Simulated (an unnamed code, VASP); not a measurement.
# One calculation of SrRuN2, two programs

```xyz
4
Lattice="3.8702 0.0000 0.0000 0.0000 3.8702 0.0000 0.0000 0.0000 3.9677" Properties=species:S:1:pos:R:3 pbc="T T T"
Sr    1.9351    1.9351    1.9838
Ru    0.0000    0.0000    0.0000
N     1.9351    0.0000    0.0000
N     0.0000    1.9351    0.0000
```

Alike in both runs: functional PBE; k mesh 4 × 4 × 4; occupations gaussian, width 0.1 eV; collinear spin.

The unnamed code relaxed the structure, and its values are those at the end. VASP's run is a single point on that final structure, the one shown.

```csv
,VASP,unnamed code
version,VASP 6.6.1,unnamed code
potentials or method,"VASP PAW PBE potentials, release 64 (Sr_sv, Ru_pv, N)","scalar-relativistic, plane waves, PAW"
plane-wave cutoff (eV),520,420
valence electrons in the cell,34,36
```

```tsv
	VASP	unnamed code	unnamed code less VASP
gap on the k mesh at the Fermi level (eV)	none	none	-
pressure (GPa)	0.1	-0.1	-0.18
net moment per atom (μB)	0.00	0.00	-0.001
```

A gap of «none» marks a metal or a gap that the smearing closes. VASP's potentials hold 34 valence electrons a cell and the unnamed code's 36, so a difference there can come from the potentials and not from the codes. The unnamed code's warnings: seeded moment not kept.

The k mesh is coarse, so the values compare programs but aren't converged.

How long it took:

|  | unnamed code | VASP |
| --- | --- | --- |
| wall time | 55 s | not given |
| run on | 1 thread | 1 core |
| processor | Intel Xeon at 2.5 GHz (Skylake/Cascade Lake) | Intel Xeon 6975P-C (Granite Rapids) |
| launch command | `dft run input.yaml --threads 1 --pin off --max-ram 2560MiB --backend cpu --events-out ev --progress --plain --runs-dir out` | `mpirun -np 1 vasp_std > vasp.out` |

Each time is that of a single run on a shared host, so it is rough. The unnamed code's time covers its whole relaxation, of 5 steps. The unnamed code was a development build.
